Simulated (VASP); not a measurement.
# VMoS4 (P-3m1) in VASP: single point with PBE

Aim: the single point of VMoS4 with PBE.

Everything below comes from runs of VASP 6.6.1. Logs are shortened: lines on timing, memory, paths and dates and some standing lists are left out, and cuts for length are marked.

## 1. The cell of the first run

It takes space group P-3m1 (No. 164, trigonal). The conventional cell has a = 3.188 Å, b = 3.188 Å, c = 13.580 Å, α = 90.00°, β = 90.00°, γ = 120.00°. Within 3.2 Å of V (site symmetry -3m) lie 6 S at 2.35 Å and 6 V at 3.19 Å. Within 3.2 Å of Mo (site symmetry -3m) lie 6 S at 2.43 Å and 6 Mo at 3.19 Å. Within 3.2 Å of S (site symmetry 3m) lie 3 Mo at 2.43 Å and 6 S at 3.19 Å. Within 3.2 Å of S (site symmetry 3m) lie 3 V at 2.35 Å and 6 S at 3.19 Å.

## 2. Single point, PBE

The input, INCAR:

```
SYSTEM = VMoS4
  PREC = Accurate
  ENCUT = 520
  EDIFF = 1E-6
  ISMEAR = 0
  SIGMA = 0.1
  LREAL = .FALSE.
  LASPH = .TRUE.
  NELM = 100
  ALGO = Normal
  ISIF = 2
  LWAVE = .FALSE.
  LCHARG = .FALSE.
  GGA = PE
  NBANDS = 34
```

The input, KPOINTS:

```
Automatic mesh
0
G
  12 12 4
  0 0 0
```

The input, POSCAR:

```
VMoS4
1.0
    3.1881590896      0.0000000000      0.0000000000
   -1.5940795448      2.7610267629      0.0000000000
    0.0000000000      0.0000000000     13.5799482313
V Mo S
1 1 4
Direct
    0.0000000000      0.0000000000      0.0000000000
    0.0000000000      0.0000000000      0.5000000000
    0.6666666667      0.3333333333      0.3832383930
    0.6666666667      0.3333333333      0.8921248645
    0.3333333333      0.6666666667      0.1078751355
    0.3333333333      0.6666666667      0.6167616070
```

Potentials or basis: VASP PAW PBE potentials, release 64 (V_sv, Mo_sv, S).

Command:

```console
$ cat potpaw_PBE.64/V_sv/POTCAR potpaw_PBE.64/Mo_sv/POTCAR potpaw_PBE.64/S/POTCAR > POTCAR
$ mpirun -np 1 vasp_std > vasp.out
```

OUTCAR:

```text
SYSTEM = VMoS4
   PREC = Accurate
   ENCUT = 520
   EDIFF = 1E-6
   ISMEAR = 0
   LREAL = .FALSE.
   LASPH = .TRUE.
   NELM = 100
   ISIF = 2
   GGA = PE

 ion  position               nearest neighbor table
   1  0.000  0.000  0.000-   4 2.35   5 2.35   4 2.35   5 2.35   4 2.35   5 2.35
   2  0.000  0.000  0.500-   3 2.43   6 2.43   3 2.43   6 2.43   3 2.43   6 2.43
   3  0.667  0.333  0.383-   2 2.43   2 2.43   2 2.43
   4  0.667  0.333  0.892-   1 2.35   1 2.35   1 2.35
   5  0.333  0.667  0.108-   1 2.35   1 2.35   1 2.35
   6  0.333  0.667  0.617-   2 2.43   2 2.43   2 2.43

  LATTYP: Found a hexagonal cell.
 ALAT       =     3.1881590896
 C/A-ratio  =     4.2594951662

  Lattice vectors:

 A1 = (   3.1881590896,   0.0000000000,   0.0000000000)
 A2 = (  -1.5940795448,   2.7610267629,   0.0000000000)
 A3 = (   0.0000000000,   0.0000000000,  13.5799482313)

Analysis of symmetry for initial positions (statically):
=====================================================================
 Subroutine PRICEL returns:
 Original cell was already a primitive cell.

 Routine SETGRP: Setting up the symmetry group for a
 hexagonal supercell.

 Subroutine GETGRP returns: Found 12 space group operations
 (whereof 12 operations were pure point group operations)
 out of a pool of 24 trial point group operations.

The static configuration has the point symmetry D_3d.

Analysis of symmetry for dynamics (positions and initial velocities):
=====================================================================
 Subroutine PRICEL returns:
 Original cell was already a primitive cell.

 Routine SETGRP: Setting up the symmetry group for a
 hexagonal supercell.

 Subroutine GETGRP returns: Found 12 space group operations
 (whereof 12 operations were pure point group operations)
 out of a pool of 24 trial point group operations.

The dynamic configuration has the point symmetry D_3d.

 Subroutine INISYM returns: Found 12 space group operations
 (whereof 12 operations are pure point group operations),
 and found     1 'primitive' translations

----------------------------------------------------------------------------------------

                                     Primitive cell

  volume of cell :     119.5388

  direct lattice vectors                    reciprocal lattice vectors
     3.188159090  0.000000000  0.000000000     0.313660634  0.181092051  0.000000000
    -1.594079545  2.761026763  0.000000000     0.000000000  0.362184102  0.000000000
     0.000000000  0.000000000 13.579948231     0.000000000  0.000000000  0.073637983

  length of vectors
     3.188159090  3.188159090 13.579948231     0.362184102  0.362184102  0.073637983

  position of ions in fractional coordinates (direct lattice)
     0.000000000  0.000000000  0.000000000
     0.000000000  0.000000000  0.500000000
     0.666666667  0.333333333  0.383238393
     0.666666667  0.333333333  0.892124864
     0.333333333  0.666666667  0.107875136
     0.333333333  0.666666667  0.616761607

  ion indices of the primitive-cell ions
   primitive index   ion index
                 1           1
                 2           2
                 3           3
                 4           4
                 5           5
                 6           6

----------------------------------------------------------------------------------------

 KPOINTS: Automatic mesh

Automatic generation of k-mesh.
 Grid dimensions read from file:
 generate k-points for:   12   12    4

 Generating k-lattice:

  Cartesian coordinates                     Fractional coordinates (reciprocal lattice)
     0.026138386  0.015091004  0.000000000     0.083333333 -0.000000000  0.000000000
     0.000000000  0.030182009  0.000000000     0.000000000  0.083333333  0.000000000
     0.000000000  0.000000000  0.018409496     0.000000000  0.000000000  0.250000000

  Length of vectors
     0.030182009  0.030182009  0.018409496

  Shift w.r.t. Gamma in fractional coordinates (k-lattice)
     0.000000000  0.000000000  0.000000000

 Subroutine IBZKPT returns following result:
 ===========================================

 Found     69 irreducible k-points:

 Following reciprocal coordinates:
            Coordinates               Weight
  0.000000  0.000000  0.000000      1.000000
  0.083333  0.000000  0.000000      6.000000
  0.166667  0.000000  0.000000      6.000000
  0.250000 -0.000000  0.000000      6.000000
  0.333333 -0.000000  0.000000      6.000000
  0.416667 -0.000000  0.000000      6.000000
[... 16 lines left out ...]
  0.166667  0.000000  0.250000      6.000000
  0.000000  0.166667  0.250000      6.000000
 [... further k-points ...]
   k-points           NKPTS =     69   k-points in BZ     NKDIM =     69   number of bands    NBANDS=     34
   number of dos      NEDOS =    301   number of ions     NIONS =      6
   total plane-waves  NPLWV =  62208
   dimension x,y,z NGX =    24 NGY =   24 NGZ =  108
   dimension x,y,z NGXF=    48 NGYF=   48 NGZF=  216
   ions per type =               1   1   4
   NGX,Y,Z   is equivalent  to a cutoff of  12.51, 12.51, 13.22 a.u.
   NGXF,Y,Z  is equivalent  to a cutoff of  25.03, 25.03, 26.44 a.u.
 SYSTEM =  VMoS4
   PREC   = accura    normal or accurate (medium, high low for compatibility)
   ISTART =      0    job   : 0-new  1-cont  2-samecut
   ICHARG =      2    charge: 1-file 2-atom 10-const
   ISPIN  =      1    spin polarized calculation?
   LNONCOLLINEAR =      F non collinear calculations
   LSORBIT =      F    spin-orbit coupling
   LASPH  =      T    aspherical Exc in radial PAW
   ENCUT  =  520.0 eV  38.22 Ry    6.18 a.u.   5.93  5.93 25.25*2*pi/ulx,y,z
   NELM   =    100;   NELMIN=  2; NELMDL= -5     # of ELM steps
   EDIFF  = 0.1E-05   stopping-criterion for ELM
   LREAL  =      F    real-space projection
   EDIFFG = 0.1E-04   stopping-criterion for IOM
   NSW    =      0    number of steps for IOM
   IBRION =     -1    ionic relax: 0-MD 1-quasi-New 2-CG
   NFREE  =      0    steps in history (QN), initial steepest desc. (CG)
   ISIF   =      2    stress and relaxation
   ISYM   =      2    0-nonsym 1-usesym 2-fastsym
   POTIM  = 0.5000    time-step for ionic-motion
   TEBEG  =    0.0;   TEEND  =   0.0 temperature during run
   PSTRESS=    0.0 pullay stress
   NELECT =      51.0000    total number of electrons
   NUPDOWN=      -1.0000    fix difference up-down
   EMIN   =  10.00;   EMAX   =-10.00  energy-range for DOS
   EFERMI =   0.00;   METHOD = LEGACY
   ISMEAR =     0;   SIGMA  =   0.10  broadening in eV -4-tet -1-fermi 0-gaus
   EFERMI_NEDOS =   21; number of points for ismear=-14 and -15
   IALGO  =     38    algorithm
   IMIX   =      4    mixing-type and parameters
     AMIX     =   0.40;   BMIX     =  1.00
     AMIX_MAG =   1.60;   BMIX_MAG =  1.00
  volume/ion in A,a.u.               =      19.92       134.45
  Fermi-wavevector in a.u.,A,eV,Ry     =   1.232429  2.328954 20.665641  1.518882
  Thomas-Fermi vector in A             =   2.367200
   LORBIT       =      0    0 simple, 1 ext, 2 COOP (PROOUT), +10 PAW based schemes
   GGA     = PE    functional components
   LHFCALC =     F    Hartree Fock is set to
   AEXX    =    0.0000 exact exchange contribution
   IVDW    =     0    specifies the selected vdW correction
   LEPSILON=     F    determine dielectric tensor
   LRPA    =     F    only Hartree local field effects (RPA)
 non-spin polarized calculation
 Gauss-broadening in eV      SIGMA  =   0.10
  energy-cutoff  :      520.00
  volume of cell :      119.54
 maximum number of plane-waves:      3252
   NGX = 11   NGY = 11   NGZ = 51

 number of electron      51.0000008 magnetization

 Free energy of the ion-electron system (eV)
  ---------------------------------------------------
  ext. energy  EPLUGINS =         0.00000000
  ---------------------------------------------------
  free energy    TOTEN  =       -40.86459107 eV

  energy without entropy =      -40.84485908  energy(sigma->0) =      -40.85472508

 E-fermi :   5.5754     XC(G=0):  -9.8451

 val. band max:        5.5724821031   @ k =   0.0000   0.0833   0.2500
 cond. band min:       5.5769589356   @ k =   0.1667   0.1667   0.5000
 fundamental gap:      0.0044768324
 Fermi energy:         5.5753580086

 k-point     1 :       0.0000    0.0000    0.0000
  band No.  band energies     occupation
      1     -59.2267      2.00000
      2     -56.2259      2.00000
      3     -33.0528      2.00000
      4     -33.0528      2.00000
      5     -32.9784      2.00000
      6     -30.2646      2.00000
[... 26 lines left out ...]
     33       8.9299      0.00000
     34       8.9299      0.00000

 k-point     2 :       0.0833    0.0000    0.0000
  band No.  band energies     occupation
      1     -59.2257      2.00000
      2     -56.2235      2.00000
      3     -33.0623      2.00000
      4     -33.0550      2.00000
      5     -32.9766      2.00000
      6     -30.2598      2.00000
[... 26 lines left out ...]
     33       8.7154      0.00000
     34       8.8477      0.00000

 k-point     3 :       0.1667    0.0000    0.0000
  band No.  band energies     occupation
      1     -59.2230      2.00000
      2     -56.2168      2.00000
      3     -33.0881      2.00000
      4     -33.0610      2.00000
      5     -32.9716      2.00000
      6     -30.2945      2.00000
[... 26 lines left out ...]
     33       8.6539      0.00000
     34       8.7074      0.00000
[... 704 lines left out ...]
 k-point    23 :       0.1667    0.0000    0.2500
  band No.  band energies     occupation
      1     -59.2230      2.00000
      2     -56.2168      2.00000
      3     -33.0881      2.00000
      4     -33.0610      2.00000
      5     -32.9716      2.00000
      6     -30.2945      2.00000
[... 26 lines left out ...]
     33       8.6459      0.00000
     34       8.7153      0.00000

 k-point    24 :       0.0000    0.1667    0.2500
  band No.  band energies     occupation
      1     -59.2230      2.00000
      2     -56.2168      2.00000
      3     -33.0881      2.00000
      4     -33.0610      2.00000
      5     -32.9716      2.00000
      6     -30.2945      2.00000
[... 26 lines left out ...]
     33       8.6457      0.00000
     34       8.7155      0.00000

 [... further k-points ...]

------------------------ aborting loop because EDIFF is reached ----------------------------------------

  FORCE on cell =-STRESS in cart. coord.  units (eV):
  Direction    XX          YY          ZZ          XY          YZ          ZX
  --------------------------------------------------------------------------------------
  -------------------------------------------------------------------------------------
  Total       -0.0755066     -0.0755066     -0.0694014     -0.0000000      0.0000000     -0.0000000
  in kB       -1.0120151     -1.0120151     -0.9301862     -0.0000000      0.0000000     -0.0000000
  external PRESSURE =      -0.9847388 kB  Pullay stress =       0.0000000 kB

 VOLUME and BASIS-vectors are now :
 -----------------------------------------------------------------------------
  energy-cutoff  :      520.00
  volume of cell :      119.54
      direct lattice vectors                 reciprocal lattice vectors
     3.188159090  0.000000000  0.000000000     0.313660634  0.181092051  0.000000000
    -1.594079545  2.761026763  0.000000000     0.000000000  0.362184102  0.000000000
     0.000000000  0.000000000 13.579948231     0.000000000  0.000000000  0.073637983

 POSITION                                       TOTAL-FORCE (eV/Angst)
 -----------------------------------------------------------------------------------
      0.00000      0.00000      0.00000        -0.000000     -0.000000      0.000000
      0.00000      0.00000      6.78997        -0.000000     -0.000000      0.000000
      1.59408      0.92034      5.20436        -0.000000      0.000000      0.007493
      1.59408      0.92034     12.11501        -0.000000      0.000000     -0.002836
     -0.00000      1.84068      1.46494         0.000000     -0.000000      0.002836
     -0.00000      1.84068      8.37559         0.000000     -0.000000     -0.007493
 -----------------------------------------------------------------------------------
    total drift:                               -0.000000      0.000000      0.000000

  FREE ENERGIE OF THE ION-ELECTRON SYSTEM (eV)
  ---------------------------------------------------
  free  energy   TOTEN  =       -40.8645910740 eV

  energy  without entropy=      -40.8448590830  energy(sigma->0) =      -40.85472508
```

Wall time 7.4 min (1 thread of Intel Xeon 8259CL, shared host); peak memory 0.41 GiB.

Results:

```
Free energy            : -40.8646 eV
Pressure               : -0.1 GPa
Largest force          : 0.007 eV/Å
Band gap on the k mesh : zero (an odd number of electrons rules out a gap without spin polarisation)
```

Forces in eV/Å, atoms in the order of the input:
```
V    0.000  0.000  0.000
Mo   0.000  0.000  0.000
S    0.000  0.000  0.007
S    0.000  0.000 -0.003
S    0.000  0.000  0.003
S    0.000  0.000 -0.007
```

Caveat: this functional lacks dispersion, which binds the layers, so the pressure and a relaxed spacing across them are unreliable; the run has no spin polarisation.
